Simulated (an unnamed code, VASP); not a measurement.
**Hg: VASP beside the unnamed code**

```
CELL_PARAMETERS angstrom
2.94005 0.00000 0.00000
0.00000 2.94005 0.00000
0.00000 0.00000 2.94005
ATOMIC_POSITIONS crystal
Hg 0.00000 0.00000 0.00000
```

Alike in both runs: functional PBEsol; k mesh 6 × 6 × 6; occupations gaussian, width 0.1 eV; no spin polarisation.

The unnamed code relaxed the structure, and its values are those at the end. VASP's run is a single point on that final structure, the one shown.

|  | VASP | unnamed code |
| --- | --- | --- |
| version | VASP 6.6.1 | unnamed code |
| potentials or method | VASP PAW PBE potentials, release 64 (Hg) | scalar-relativistic, plane waves, PAW |
| plane-wave cutoff (eV) | 520 | 420 |
| valence electrons in the cell | 12 | 20 |

VASP gave:

```
gap on the k mesh at the Fermi level (eV) : none
pressure (GPa)                            : 0.2
```

Task: Which values does the unnamed code return?

Result: gap on the k mesh at the Fermi level (eV): none; pressure (GPa): -0.1.

VASP's potentials were made for PBE, not for PBEsol. A gap of «none» marks a metal or a gap that the smearing closes. VASP's potentials hold 12 valence electrons a cell and the unnamed code's 20, so a difference there can come from the potentials and not from the codes.

Spin-orbit coupling is off throughout.
